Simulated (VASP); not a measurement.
# Si2Te4S (P-42m) in VASP: single point with PBE

Aim: the single point of Si2Te4S with PBE.

All numbers are computed with VASP 6.6.1; they aren't measurements. Logs are shortened: lines on timing, memory, paths and dates and some standing lists are left out, and cuts for length are marked.

### 1 The cell of the first run

The structure is tetragonal, space group P-42m (No. 111). The conventional cell has a = 5.576 Å, b = 5.576 Å, c = 7.682 Å, α = 90.00°, β = 90.00°, γ = 90.00°. Within 3.4 Å of Si (site symmetry 222) lie 4 Te at 2.60 Å. Te (site symmetry m) has 2 Si at 2.60 Å and 1 S at 2.89 Å within 3.4 Å. Within 3.8 Å of S (site symmetry -42m) lie 4 Te at 2.89 Å.

The cell was generated, and may not be a known phase.

### 2 Single point, PBE

Contents of INCAR:

```
ALGO = Normal
EDIFF = 1E-6
ENCUT = 500
GGA = PE
GGA_COMPAT = F
ISIF = 2
ISMEAR = 0
LASPH = T
LCHARG = F
LREAL = F
LWAVE = F
NBANDS = 28
NELM = 120
PREC = Accurate
SIGMA = 0.1
```

Contents of KPOINTS:

```
k-points
0
Gamma
  4 4 2
```

Contents of POSCAR:

```
Si2Te4S
1.0
    5.5764840011      0.0000000000      0.0000000000
    0.0000000000      5.5764840011      0.0000000000
    0.0000000000      0.0000000000      7.6816203250
Si Te S
2 4 1
Direct
    0.0000000000      0.5000000000      0.5000000000
    0.5000000000      0.0000000000      0.5000000000
    0.7540157966      0.7540157966      0.2792814267
    0.2459842034      0.7540157966      0.7207185733
    0.2459842034      0.2459842034      0.2792814267
    0.7540157966      0.2459842034      0.7207185733
    0.0000000000      0.0000000000      0.0000000000
```

Potentials or basis: VASP PAW PBE potentials, release 64 (Si, Te, S).

Command:

```
cat potpaw_PBE.64/Si/POTCAR potpaw_PBE.64/Te/POTCAR potpaw_PBE.64/S/POTCAR > POTCAR
mpirun -np 1 vasp_std > vasp.out
```

OUTCAR:

```text
EDIFF = 1E-6
   ENCUT = 500
   GGA = PE
   ISIF = 2
   ISMEAR = 0
   LASPH = T
   LREAL = F
   NELM = 120
   PREC = Accurate

 ion  position               nearest neighbor table
   1  0.000  0.500  0.500-   3 2.60   4 2.60   5 2.60   6 2.60
   2  0.500  0.000  0.500-   3 2.60   4 2.60   5 2.60   6 2.60
   3  0.754  0.754  0.279-   1 2.60   2 2.60   7 2.89
   4  0.246  0.754  0.721-   1 2.60   2 2.60   7 2.89
   5  0.246  0.246  0.279-   1 2.60   2 2.60   7 2.89
   6  0.754  0.246  0.721-   1 2.60   2 2.60   7 2.89
   7  0.000  0.000  0.000-   3 2.89   4 2.89   5 2.89   6 2.89

  LATTYP: Found a simple tetragonal cell.
 ALAT       =     5.5764840011
 C/A-ratio  =     1.3775024412

  Lattice vectors:

 A1 = (   5.5764840011,   0.0000000000,   0.0000000000)
 A2 = (   0.0000000000,   5.5764840011,   0.0000000000)
 A3 = (   0.0000000000,   0.0000000000,   7.6816203250)

Analysis of symmetry for initial positions (statically):
=====================================================================
 Subroutine PRICEL returns:
 Original cell was already a primitive cell.

 Routine SETGRP: Setting up the symmetry group for a
 simple tetragonal supercell.

 Subroutine GETGRP returns: Found  8 space group operations
 (whereof  8 operations were pure point group operations)
 out of a pool of 16 trial point group operations.

The static configuration has the point symmetry D_2d.

Analysis of symmetry for dynamics (positions and initial velocities):
=====================================================================
 Subroutine PRICEL returns:
 Original cell was already a primitive cell.

 Routine SETGRP: Setting up the symmetry group for a
 simple tetragonal supercell.

 Subroutine GETGRP returns: Found  8 space group operations
 (whereof  8 operations were pure point group operations)
 out of a pool of 16 trial point group operations.

The dynamic configuration has the point symmetry D_2d.

 Subroutine INISYM returns: Found  8 space group operations
 (whereof  8 operations are pure point group operations),
 and found     1 'primitive' translations

----------------------------------------------------------------------------------------

                                     Primitive cell

  volume of cell :     238.8767

  direct lattice vectors                    reciprocal lattice vectors
     5.576484001  0.000000000  0.000000000     0.179324463  0.000000000  0.000000000
     0.000000000  5.576484001  0.000000000     0.000000000  0.179324463  0.000000000
     0.000000000  0.000000000  7.681620325     0.000000000  0.000000000  0.130180868

  length of vectors
     5.576484001  5.576484001  7.681620325     0.179324463  0.179324463  0.130180868

  position of ions in fractional coordinates (direct lattice)
     0.000000000  0.500000000  0.500000000
     0.500000000  0.000000000  0.500000000
     0.754015797  0.754015797  0.279281427
     0.245984203  0.754015797  0.720718573
     0.245984203  0.245984203  0.279281427
     0.754015797  0.245984203  0.720718573
     0.000000000  0.000000000  0.000000000

  ion indices of the primitive-cell ions
   primitive index   ion index
                 1           1
                 2           2
                 3           3
                 4           4
                 5           5
                 6           6
                 7           7

----------------------------------------------------------------------------------------

 KPOINTS: k-points

Automatic generation of k-mesh.
 Grid dimensions read from file:
 generate k-points for:    4    4    2

 Generating k-lattice:

  Cartesian coordinates                     Fractional coordinates (reciprocal lattice)
     0.044831116  0.000000000  0.000000000     0.250000000  0.000000000  0.000000000
     0.000000000  0.044831116  0.000000000     0.000000000  0.250000000  0.000000000
     0.000000000  0.000000000  0.065090434     0.000000000  0.000000000  0.500000000

  Length of vectors
     0.044831116  0.044831116  0.065090434

  Shift w.r.t. Gamma in fractional coordinates (k-lattice)
     0.000000000  0.000000000  0.000000000

 Subroutine IBZKPT returns following result:
 ===========================================

 Found     12 irreducible k-points:

 Following reciprocal coordinates:
            Coordinates               Weight
  0.000000  0.000000  0.000000      1.000000
  0.250000  0.000000  0.000000      4.000000
  0.500000  0.000000  0.000000      2.000000
  0.250000  0.250000  0.000000      4.000000
  0.500000  0.250000  0.000000      4.000000
  0.500000  0.500000  0.000000      1.000000
  0.000000  0.000000  0.500000      1.000000
  0.250000  0.000000  0.500000      4.000000
  0.500000  0.000000  0.500000      2.000000
  0.250000  0.250000  0.500000      4.000000
  0.500000  0.250000  0.500000      4.000000
  0.500000  0.500000  0.500000      1.000000
   k-points           NKPTS =     12   k-points in BZ     NKDIM =     12   number of bands    NBANDS=     28
   number of dos      NEDOS =    301   number of ions     NIONS =      7
   total plane-waves  NPLWV =  98784
   dimension x,y,z NGX =    42 NGY =   42 NGZ =   56
   dimension x,y,z NGXF=    84 NGYF=   84 NGZF=  112
   ions per type =               2   4   1
   NGX,Y,Z   is equivalent  to a cutoff of  12.52, 12.52, 12.12 a.u.
   NGXF,Y,Z  is equivalent  to a cutoff of  25.04, 25.04, 24.24 a.u.
 SYSTEM =  unknown system
   PREC   = accura    normal or accurate (medium, high low for compatibility)
   ISTART =      0    job   : 0-new  1-cont  2-samecut
   ICHARG =      2    charge: 1-file 2-atom 10-const
   ISPIN  =      1    spin polarized calculation?
   LNONCOLLINEAR =      F non collinear calculations
   LSORBIT =      F    spin-orbit coupling
   LASPH  =      T    aspherical Exc in radial PAW
   ENCUT  =  500.0 eV  36.75 Ry    6.06 a.u.  10.17 10.17 14.01*2*pi/ulx,y,z
   NELM   =    120;   NELMIN=  2; NELMDL= -5     # of ELM steps
   EDIFF  = 0.1E-05   stopping-criterion for ELM
   LREAL  =      F    real-space projection
   EDIFFG = 0.1E-04   stopping-criterion for IOM
   NSW    =      0    number of steps for IOM
   IBRION =     -1    ionic relax: 0-MD 1-quasi-New 2-CG
   NFREE  =      0    steps in history (QN), initial steepest desc. (CG)
   ISIF   =      2    stress and relaxation
   ISYM   =      2    0-nonsym 1-usesym 2-fastsym
   POTIM  = 0.5000    time-step for ionic-motion
   TEBEG  =    0.0;   TEEND  =   0.0 temperature during run
   PSTRESS=    0.0 pullay stress
   NELECT =      38.0000    total number of electrons
   NUPDOWN=      -1.0000    fix difference up-down
   EMIN   =  10.00;   EMAX   =-10.00  energy-range for DOS
   EFERMI =   0.00;   METHOD = LEGACY
   ISMEAR =     0;   SIGMA  =   0.10  broadening in eV -4-tet -1-fermi 0-gaus
   EFERMI_NEDOS =   21; number of points for ismear=-14 and -15
   IALGO  =     38    algorithm
   IMIX   =      4    mixing-type and parameters
     AMIX     =   0.40;   BMIX     =  1.00
     AMIX_MAG =   1.60;   BMIX_MAG =  1.00
  volume/ion in A,a.u.               =      34.13       230.29
  Fermi-wavevector in a.u.,A,eV,Ry     =   0.887043  1.676269 10.705685  0.786846
  Thomas-Fermi vector in A             =   2.008289
   LORBIT       =      0    0 simple, 1 ext, 2 COOP (PROOUT), +10 PAW based schemes
   GGA     = PE    functional components
   LHFCALC =     F    Hartree Fock is set to
   AEXX    =    0.0000 exact exchange contribution
   IVDW    =     0    specifies the selected vdW correction
   LEPSILON=     F    determine dielectric tensor
   LRPA    =     F    only Hartree local field effects (RPA)
 non-spin polarized calculation
 Gauss-broadening in eV      SIGMA  =   0.10
  energy-cutoff  :      500.00
  volume of cell :      238.88
 maximum number of plane-waves:      6136
 NGX is ok and might be reduce to    42
   NGX = 21   NGY = 21   NGZ = 29

 number of electron      37.9999999 magnetization

 Free energy of the ion-electron system (eV)
  ---------------------------------------------------
  ext. energy  EPLUGINS =         0.00000000
  ---------------------------------------------------
  free energy    TOTEN  =       -25.84229947 eV

  energy without entropy =      -25.80603729  energy(sigma->0) =      -25.82416838

 E-fermi :   4.1224     XC(G=0):  -8.1536

 val. band max:        4.1031664174   @ k =   0.5000   0.0000   0.0000
 cond. band min:       4.1485094427   @ k =   0.5000   0.2500   0.0000
 fundamental gap:      0.0453430253
 Fermi energy:         4.1224444477

 k-point     1 :       0.0000    0.0000    0.0000
  band No.  band energies     occupation
      1      -9.3371      2.00000
      2      -7.7555      2.00000
      3      -7.7221      2.00000
      4      -7.0092      2.00000
      5      -7.0092      2.00000
      6      -4.5501      2.00000
[... 20 lines left out ...]
     27       7.9330      0.00000
     28       7.9330      0.00000

 k-point     2 :       0.2500    0.0000    0.0000
  band No.  band energies     occupation
      1      -9.1778      2.00000
      2      -7.8927      2.00000
      3      -7.6197      2.00000
      4      -7.2679      2.00000
      5      -7.1088      2.00000
      6      -4.0236      2.00000
[... 20 lines left out ...]
     27       7.7967      0.00000
     28       8.2716      0.00000

 k-point     3 :       0.5000    0.0000    0.0000
  band No.  band energies     occupation
      1      -8.9212      2.00000
      2      -8.2061      2.00000
      3      -7.4091      2.00000
      4      -7.3936      2.00000
      5      -7.3173      2.00000
      6      -3.1789      2.00000
[... 244 lines left out ...]
      3      -8.1331      2.00000
      4      -7.3969      2.00000
      5      -6.6609      2.00000
      6      -3.5721      2.00000
[... 20 lines left out ...]
     27       7.4097      0.00000
     28       8.0598      0.00000

 k-point    12 :       0.5000    0.5000    0.5000
  band No.  band energies     occupation
      1      -8.6348      2.00000
      2      -8.0795      2.00000
      3      -8.0795      2.00000
      4      -7.4608      2.00000
      5      -6.7074      2.00000
      6      -3.8061      2.00000
[... 20 lines left out ...]
     27       6.8975      0.00000
     28       7.8699      0.00000

------------------------ aborting loop because EDIFF is reached ----------------------------------------

  FORCE on cell =-STRESS in cart. coord.  units (eV):
  Direction    XX          YY          ZZ          XY          YZ          ZX
  --------------------------------------------------------------------------------------
  -------------------------------------------------------------------------------------
  Total       -0.1291683     -0.1291683     -0.0012617      0.0000000      0.0000000      0.0000000
  in kB       -0.8663489     -0.8663489     -0.0084621      0.0000000      0.0000000      0.0000000
  external PRESSURE =      -0.5803866 kB  Pullay stress =       0.0000000 kB

 VOLUME and BASIS-vectors are now :
 -----------------------------------------------------------------------------
  energy-cutoff  :      500.00
  volume of cell :      238.88
      direct lattice vectors                 reciprocal lattice vectors
     5.576484001  0.000000000  0.000000000     0.179324463  0.000000000  0.000000000
     0.000000000  5.576484001  0.000000000     0.000000000  0.179324463  0.000000000
     0.000000000  0.000000000  7.681620325     0.000000000  0.000000000  0.130180868

 POSITION                                       TOTAL-FORCE (eV/Angst)
 -----------------------------------------------------------------------------------
      0.00000      2.78824      3.84081         0.000000     -0.000000      0.000000
      2.78824      0.00000      3.84081         0.000000     -0.000000      0.000000
      4.20476      4.20476      2.14533         0.015399      0.015399      0.027044
      1.37173      4.20476      5.53629        -0.015399      0.015399     -0.027044
      1.37173      1.37173      2.14533        -0.015399     -0.015399      0.027044
      4.20476      1.37173      5.53629         0.015399     -0.015399     -0.027044
      0.00000      0.00000      0.00000         0.000000     -0.000000      0.000000
 -----------------------------------------------------------------------------------
    total drift:                               -0.000000     -0.000000     -0.000000

  FREE ENERGIE OF THE ION-ELECTRON SYSTEM (eV)
  ---------------------------------------------------
  free  energy   TOTEN  =       -25.8422994679 eV

  energy  without entropy=      -25.8060372903  energy(sigma->0) =      -25.82416838
```

Wall time 2.7 min (1 thread of Intel Xeon (Emerald Rapids), shared host); peak memory 0.33 GiB.

What came out:

```yaml
Free_energy: -25.8423 eV
Pressure: -0.1 GPa
Largest_force: 0.035 eV/Å
Band_gap_on_the_k_mesh: zero (bands 19 and 20 overlap by 0.20 eV)
```

Forces on the atoms (eV/Å):
```
Si   0.000  0.000  0.000
Si   0.000  0.000  0.000
Te   0.015  0.015  0.027
Te  -0.015  0.015 -0.027
Te  -0.015 -0.015  0.027
Te   0.015 -0.015 -0.027
S    0.000  0.000  0.000
```

Caveat: the k points lie up to 0.41 Å⁻¹ apart; spin-orbit coupling is left out, which moves the levels of the heavy elements.

The gap in the log of VASP goes by the Fermi energy; the results here count the filled bands.